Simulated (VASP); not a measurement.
# Na (Fm-3m) in VASP: further runs

Na is run at these levels: PBEsol; tasks: single point, relaxation of cell and atoms.

Program: VASP 6.6.1. These are calculated values, not measurements. Logs are shortened: lines on timing, memory, paths and dates and some standing lists are left out, and cuts for length are marked.

## 1. The cell of the first run

The structure is cubic, space group Fm-3m (No. 225). Conventional cell: a = 2.937 Å, b = 2.937 Å, c = 2.937 Å, α = 90.00°, β = 90.00°, γ = 90.00°. Within 2.7 Å of Na (site symmetry m-3m) lie 12 Na at 2.08 Å.

This isn't the form of Na at room conditions, which is bcc.

## 2. Single point, PBEsol

INCAR reads:

```
SYSTEM = Na
PREC = Accurate
ENCUT = 500
EDIFF = 1E-6
ISMEAR = 0
SIGMA = 0.1
LREAL = .False.
LASPH = .True.
NELM = 120
ALGO = Normal
ISIF = 2
LWAVE = .False.
LCHARG = .True.
GGA = PS
LELF = .True.
LVHAR = .True.
NBANDS = 10
GGA_COMPAT = .False.
```

KPOINTS reads:

```
regular mesh
0
Gamma
  22 22 22
  0 0 0
```

POSCAR reads:

```
Na
1.0
    0.0000000000      1.4685569131      1.4685569131
    1.4685569131      0.0000000000      1.4685569131
    1.4685569131      1.4685569131      0.0000000000
Na
1
Direct
    0.0000000000      0.0000000000      0.0000000000
```

Potentials or basis: VASP PAW PBE potentials, release 64 (Na_pv).

On the command line:

```
$ cat potpaw_PBE.64/Na_pv/POTCAR > POTCAR
$ mpirun -np 1 vasp_std > vasp.out
```

OUTCAR:

```text
SYSTEM = Na
   PREC = Accurate
   ENCUT = 500
   EDIFF = 1E-6
   ISMEAR = 0
   LREAL = .False.
   LASPH = .True.
   NELM = 120
   ISIF = 2
   GGA = PS

 ion  position               nearest neighbor table
   1  0.000  0.000  0.000-

  LATTYP: Found a face centered cubic cell.
 ALAT       =     2.9371138262

  Lattice vectors:

 A1 = (   0.0000000000,   1.4685569131,   1.4685569131)
 A2 = (   1.4685569131,   0.0000000000,   1.4685569131)
 A3 = (   1.4685569131,   1.4685569131,   0.0000000000)

Analysis of symmetry for initial positions (statically):
=====================================================================
 Subroutine PRICEL returns:
 Original cell was already a primitive cell.

 Routine SETGRP: Setting up the symmetry group for a
 face centered cubic supercell.

 Subroutine GETGRP returns: Found 48 space group operations
 (whereof 48 operations were pure point group operations)
 out of a pool of 48 trial point group operations.

The static configuration has the point symmetry O_h .

Analysis of symmetry for dynamics (positions and initial velocities):
=====================================================================
 Subroutine PRICEL returns:
 Original cell was already a primitive cell.

 Routine SETGRP: Setting up the symmetry group for a
 face centered cubic supercell.

 Subroutine GETGRP returns: Found 48 space group operations
 (whereof 48 operations were pure point group operations)
 out of a pool of 48 trial point group operations.

The dynamic configuration has the point symmetry O_h .

 Subroutine INISYM returns: Found 48 space group operations
 (whereof 48 operations are pure point group operations),
 and found     1 'primitive' translations

----------------------------------------------------------------------------------------

                                     Primitive cell

  volume of cell :       6.3344

  direct lattice vectors                    reciprocal lattice vectors
     0.000000000  1.468556913  1.468556913    -0.340470291  0.340470291  0.340470291
     1.468556913  0.000000000  1.468556913     0.340470291 -0.340470291  0.340470291
     1.468556913  1.468556913  0.000000000     0.340470291  0.340470291 -0.340470291

  length of vectors
     2.076853104  2.076853104  2.076853104     0.589711843  0.589711843  0.589711843

  position of ions in fractional coordinates (direct lattice)
     0.000000000  0.000000000  0.000000000

  ion indices of the primitive-cell ions
   primitive index   ion index
                 1           1

----------------------------------------------------------------------------------------

 KPOINTS: regular mesh

Automatic generation of k-mesh.
 Grid dimensions read from file:
 generate k-points for:   22   22   22

 Generating k-lattice:

  Cartesian coordinates                     Fractional coordinates (reciprocal lattice)
    -0.015475922  0.015475922  0.015475922     0.045454545  0.000000000  0.000000000
     0.015475922 -0.015475922  0.015475922     0.000000000  0.045454545  0.000000000
     0.015475922  0.015475922 -0.015475922     0.000000000  0.000000000  0.045454545

  Length of vectors
     0.026805084  0.026805084  0.026805084

  Shift w.r.t. Gamma in fractional coordinates (k-lattice)
     0.000000000  0.000000000  0.000000000

 Subroutine IBZKPT returns following result:
 ===========================================

 Found    328 irreducible k-points:

 Following reciprocal coordinates:
            Coordinates               Weight
  0.000000  0.000000  0.000000      1.000000
  0.045455  0.000000  0.000000      8.000000
  0.090909  0.000000  0.000000      8.000000
  0.136364  0.000000  0.000000      8.000000
  0.181818  0.000000  0.000000      8.000000
  0.227273  0.000000  0.000000      8.000000
[... 16 lines left out ...]
  0.500000  0.045455  0.000000     24.000000
 -0.454545  0.045455  0.000000     24.000000
 [... further k-points ...]
   k-points           NKPTS =    328   k-points in BZ     NKDIM =    328   number of bands    NBANDS=     10
   number of dos      NEDOS =    301   number of ions     NIONS =      1
   total plane-waves  NPLWV =   4096
   dimension x,y,z NGX =    16 NGY =   16 NGZ =   16
   dimension x,y,z NGXF=    32 NGYF=   32 NGZF=   32
   ions per type =               1
   NGX,Y,Z   is equivalent  to a cutoff of  12.81, 12.81, 12.81 a.u.
   NGXF,Y,Z  is equivalent  to a cutoff of  25.62, 25.62, 25.62 a.u.
 SYSTEM =  Na
   PREC   = accura    normal or accurate (medium, high low for compatibility)
   ISTART =      0    job   : 0-new  1-cont  2-samecut
   ICHARG =      2    charge: 1-file 2-atom 10-const
   ISPIN  =      1    spin polarized calculation?
   LNONCOLLINEAR =      F non collinear calculations
   LSORBIT =      F    spin-orbit coupling
   LASPH  =      T    aspherical Exc in radial PAW
   ENCUT  =  500.0 eV  36.75 Ry    6.06 a.u.   3.79  3.79  3.79*2*pi/ulx,y,z
   NELM   =    120;   NELMIN=  2; NELMDL= -5     # of ELM steps
   EDIFF  = 0.1E-05   stopping-criterion for ELM
   LREAL  =      F    real-space projection
   EDIFFG = 0.1E-04   stopping-criterion for IOM
   NSW    =      0    number of steps for IOM
   IBRION =     -1    ionic relax: 0-MD 1-quasi-New 2-CG
   NFREE  =      0    steps in history (QN), initial steepest desc. (CG)
   ISIF   =      2    stress and relaxation
   ISYM   =      2    0-nonsym 1-usesym 2-fastsym
   POTIM  = 0.5000    time-step for ionic-motion
   TEBEG  =    0.0;   TEEND  =   0.0 temperature during run
   PSTRESS=    0.0 pullay stress
   NELECT =       7.0000    total number of electrons
   NUPDOWN=      -1.0000    fix difference up-down
   EMIN   =  10.00;   EMAX   =-10.00  energy-range for DOS
   EFERMI =   0.00;   METHOD = LEGACY
   ISMEAR =     0;   SIGMA  =   0.10  broadening in eV -4-tet -1-fermi 0-gaus
   EFERMI_NEDOS =   21; number of points for ismear=-14 and -15
   IALGO  =     38    algorithm
   IMIX   =      4    mixing-type and parameters
     AMIX     =   0.40;   BMIX     =  1.00
     AMIX_MAG =   1.60;   BMIX_MAG =  1.00
  volume/ion in A,a.u.               =       6.33        42.75
  Fermi-wavevector in a.u.,A,eV,Ry     =   1.692544  3.198445 38.976698  2.864706
  Thomas-Fermi vector in A             =   2.774112
   LORBIT       =      0    0 simple, 1 ext, 2 COOP (PROOUT), +10 PAW based schemes
   GGA     = PS    functional components
   LHFCALC =     F    Hartree Fock is set to
   AEXX    =    0.0000 exact exchange contribution
   IVDW    =     0    specifies the selected vdW correction
   LEPSILON=     F    determine dielectric tensor
   LRPA    =     F    only Hartree local field effects (RPA)
 non-spin polarized calculation
 Gauss-broadening in eV      SIGMA  =   0.10
  energy-cutoff  :      500.00
  volume of cell :        6.33
 maximum number of plane-waves:       170
   NGX =  7   NGY =  7   NGZ =  7

 number of electron       7.0000005 magnetization

 Free energy of the ion-electron system (eV)
  ---------------------------------------------------
  ext. energy  EPLUGINS =         0.00000000
  ---------------------------------------------------
  free energy    TOTEN  =         7.02991633 eV

  energy without entropy =        7.03090405  energy(sigma->0) =        7.03041019

 E-fermi :  16.5104     XC(G=0): -13.9854

 val. band max:       16.5075050474   @ k =  -0.2727   0.2727   0.0000
 cond. band min:      16.5605143983   @ k =  -0.2727   0.2727   0.0455
 fundamental gap:      0.0530093509
 Fermi energy:        16.5104489424

 k-point     1 :       0.0000    0.0000    0.0000
  band No.  band energies     occupation
      1     -12.7124      2.00000
      2     -12.7124      2.00000
      3     -12.7124      2.00000
      4       7.4747      2.00000
      5      40.6127      0.00000
      6      40.6127      0.00000
      7      40.6127      0.00000
      8      44.0047      0.00000
      9      44.6704      0.00000
     10      53.1564      0.00000

 k-point     2 :       0.0455    0.0000    0.0000
  band No.  band energies     occupation
      1     -12.8166      2.00000
      2     -12.7209      2.00000
      3     -12.7209      2.00000
      4       7.6193      2.00000
      5      39.1292      0.00000
      6      40.6432      0.00000
      7      40.6432      0.00000
      8      44.0044      0.00000
      9      46.0377      0.00000
     10      52.0684      0.00000

 k-point     3 :       0.0909    0.0000    0.0000
  band No.  band energies     occupation
      1     -13.1154      2.00000
      2     -12.7455      2.00000
      3     -12.7455      2.00000
      4       8.0404      2.00000
      5      36.6234      0.00000
      6      40.7040      0.00000
      7      40.7040      0.00000
      8      44.0033      0.00000
      9      47.5705      0.00000
     10      50.5800      0.00000

 k-point     4 :       0.1364    0.0000    0.0000
  band No.  band energies     occupation
      1     -13.5714      2.00000
      2     -12.7841      2.00000
      3     -12.7841      2.00000
      4       8.7047      2.00000
      5      34.0573      0.00000
      6      40.7052      0.00000
      7      40.7052      0.00000
      8      44.0013      0.00000
      9      47.1551      0.00000
     10      49.4507      0.00000

 k-point     5 :       0.1818    0.0000    0.0000
  band No.  band energies     occupation
      1     -14.1336      2.00000
      2     -12.8334      2.00000
      3     -12.8334      2.00000
      4       9.5677      2.00000
      5      31.5894      0.00000
      6      40.5282      0.00000
      7      40.5282      0.00000
      8      43.9978      0.00000
      9      45.9895      0.00000
     10      48.8796      0.00000

 k-point     6 :       0.2273    0.0000    0.0000
  band No.  band energies     occupation
      1     -14.7475      2.00000
      2     -12.8891      2.00000
      3     -12.8891      2.00000
      4      10.5838      2.00000
      5      29.2643      0.00000
      6      40.1161      0.00000
      7      40.1161      0.00000
      8      43.9880      0.00000
      9      44.8805      0.00000
     10      48.9311      0.00000

 k-point     7 :       0.2727    0.0000    0.0000
  band No.  band energies     occupation
      1     -15.3609      2.00000
      2     -12.9466      2.00000
      3     -12.9466      2.00000
      4      11.7134      2.00000
      5      27.0961      0.00000
      6      39.5358      0.00000
      7      39.5358      0.00000
      8      43.8637      0.00000
      9      44.0896      0.00000
     10      49.5161      0.00000

 k-point     8 :       0.3182    0.0000    0.0000
  band No.  band energies     occupation
      1     -15.9279      2.00000
      2     -13.0013      2.00000
      3     -13.0013      2.00000
      4      12.9258      2.00000
      5      25.0846      0.00000
      6      38.9126      0.00000
      7      38.9126      0.00000
      8      43.2500      0.00000
      9      44.0138      0.00000
     10      50.4587      0.00000

 k-point     9 :       0.3636    0.0000    0.0000
  band No.  band energies     occupation
      1     -16.4099      2.00000
      2     -13.0488      2.00000
      3     -13.0488      2.00000
      4      14.2007      2.00000
      5      23.2210      0.00000
      6      38.3504      0.00000
      7      38.3504      0.00000
      8      42.7797      0.00000
      9      44.0050      0.00000
     10      51.5680      0.00000
[... 118 lines left out ...]
 k-point    19 :       0.3182    0.0455    0.0000
  band No.  band energies     occupation
      1     -15.7386      2.00000
      2     -13.0467      2.00000
      3     -12.9892      2.00000
      4      12.5967      2.00000
      5      25.7691      0.00000
      6      37.9901      0.00000
      7      38.8034      0.00000
      8      43.9936      0.00000
      9      45.0905      0.00000
     10      48.4332      0.00000

 k-point    20 :       0.3636    0.0455    0.0000
  band No.  band energies     occupation
      1     -16.2434      2.00000
      2     -13.0903      2.00000
      3     -13.0498      2.00000
      4      13.8455      2.00000
      5      23.8687      0.00000
      6      37.3166      0.00000
      7      38.3258      0.00000
      8      43.9867      0.00000
      9      44.4956      0.00000
     10      49.7386      0.00000

 k-point    21 :       0.4091    0.0455    0.0000
  band No.  band energies     occupation
      1     -16.6443      2.00000
      2     -13.1209      2.00000
      3     -13.1036      2.00000
      4      15.1499      2.00000
      5      22.1036      0.00000
      6      36.7992      0.00000
      7      37.9335      0.00000
      8      43.9615      0.00000
      9      44.1078      0.00000
     10      51.0599      0.00000

 k-point    22 :       0.4545    0.0455    0.0000
  band No.  band energies     occupation
      1     -16.9163      2.00000
      2     -13.1465      2.00000
      3     -13.1361      2.00000
      4      16.5062      1.04813
      5      20.4593      0.00000
      6      36.4482      0.00000
      7      37.6737      0.00000
      8      43.8181      0.00000
      9      44.0061      0.00000
     10      52.2217      0.00000

 k-point    23 :       0.5000    0.0455    0.0000
  band No.  band energies     occupation
      1     -17.0430      2.00000
      2     -13.1751      2.00000
      3     -13.1350      2.00000
      4      17.9104      0.00000
      5      18.9276      0.00000
      6      36.2645      0.00000
      7      37.5771      0.00000
      8      43.7221      0.00000
      9      43.9971      0.00000
     10      53.0399      0.00000

 k-point    24 :      -0.4545    0.0455    0.0000
  band No.  band energies     occupation
      1     -17.0172      2.00000
      2     -13.1873      2.00000
      3     -13.1176      2.00000
      4      17.4396      0.00000
      5      19.4251      0.00000
      6      36.2450      0.00000
      7      37.6617      0.00000
      8      43.7378      0.00000
      9      43.9971      0.00000
     10      53.3732      0.00000

 [... further k-points ...]
[... 5 lines left out ...]
  --------------------------------------------------------------------------------------
  -------------------------------------------------------------------------------------
  Total       15.9675258     15.9675258     15.9675258      0.0000000      0.0000000      0.0000000
  in kB     4038.7397255   4038.7397255   4038.7397255      0.0000000      0.0000000      0.0000000
  external PRESSURE =    4038.7397255 kB  Pullay stress =       0.0000000 kB

 VOLUME and BASIS-vectors are now :
 -----------------------------------------------------------------------------
  energy-cutoff  :      500.00
  volume of cell :        6.33
      direct lattice vectors                 reciprocal lattice vectors
     0.000000000  1.468556913  1.468556913    -0.340470291  0.340470291  0.340470291
     1.468556913  0.000000000  1.468556913     0.340470291 -0.340470291  0.340470291
     1.468556913  1.468556913  0.000000000     0.340470291  0.340470291 -0.340470291

 POSITION                                       TOTAL-FORCE (eV/Angst)
 -----------------------------------------------------------------------------------
      0.00000      0.00000      0.00000        -0.000000      0.000000      0.000000
 -----------------------------------------------------------------------------------
    total drift:                                0.000000      0.000000      0.000000

  FREE ENERGIE OF THE ION-ELECTRON SYSTEM (eV)
  ---------------------------------------------------
  free  energy   TOTEN  =         7.0299163306 eV

  energy  without entropy=        7.0309040522  energy(sigma->0) =        7.03041019
```

It took 10 s on 1 thread of Intel Xeon 8481C, shared host; peak memory 0.12 GiB.

What came out:

```yaml
Free_energy: 7.0299 eV
Pressure: 403.9 GPa
Band_gap_on_the_k_mesh: zero (an odd number of electrons rules out a gap without spin polarisation)
```

Levels at points of the mesh, in eV from the Fermi level:
| k point | band 1 | band 2 | band 3 | band 4 | band 5 | band 6 | band 7 | band 8 | band 9 |
| --- | --- | --- | --- | --- | --- | --- | --- | --- | --- |
| (0.00, 0.00, 0.00) | -29.22 | -29.22 | -29.22 | -9.04 | 24.10 | 24.10 | 24.10 | 27.49 | 28.16 |
| (0.50, 0.00, 0.00) | -33.59 | -29.63 | -29.63 | 1.77 | 1.92 | 21.04 | 21.04 | 25.77 | 27.49 |
| (0.50, 0.50, 0.00) | -33.06 | -30.49 | -30.49 | 0.66 | 6.52 | 8.64 | 22.37 | 22.37 | 27.47 |

Caveat: atoms lie so close that the PAW spheres overlap strongly, which falsifies energies and pressures; the cell stands under pressure; the PAW data sets were made with another functional, which shifts forces and pressure a little.

[end of part 1 of 2]

The gap in the log of VASP goes by the Fermi energy; the results here count the filled bands.